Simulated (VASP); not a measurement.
Runs of VASP 6.6.1 on Ni2N. The structure is that of space group P4/mmm (No. 123), or close to it. The cells are those of the table. The cell was generated, and may not be a known phase.

```csv
task,cell,k mesh,cutoff (eV),gap on the mesh (eV),pressure (GPa),relaxed volume (Å³/atom)
single point,"a = 3.580, b = 3.580, c = 2.750 Å, 3 atoms",14 × 14 × 16,520,none,(a),-
relaxation of cell and atoms,"relaxed from a = 3.580, b = 3.580, c = 2.749 Å, 3 atoms",6 × 6 × 6,600,none,0.1,11.74
single point,"a = 3.580, b = 3.580, c = 2.749 Å, 3 atoms",6 × 6 × 6,520,none,0.2,-
relaxation of cell and atoms,"relaxed from a = 3.580, b = 3.580, c = 2.749 Å, 3 atoms",14 × 14 × 16,600,none,-0.1,11.71
```

Alike in all rows: level PBE; potentials or basis VASP PAW PBE potentials, release 64 (Ni, N); no spin polarisation; smearing gaussian 0.1 eV.

Question: Fill in the values left out.

Answer: (a) 0.4.

Caveats: some runs use coarse meshes; the run has no spin polarisation.

A gap of «none» marks levels without a gap at the run's occupations.

Wall time of the runs with 3 atoms in the input: PBE single point (2 runs), 12 to 73 s each; PBE cell relaxation (2 runs), 14 s to 6.4 min each. They ran on one MPI rank of Intel Xeon 6975P-C (Granite Rapids). Each time covers all that its run computed. The hosts were shared, so the times are rough.
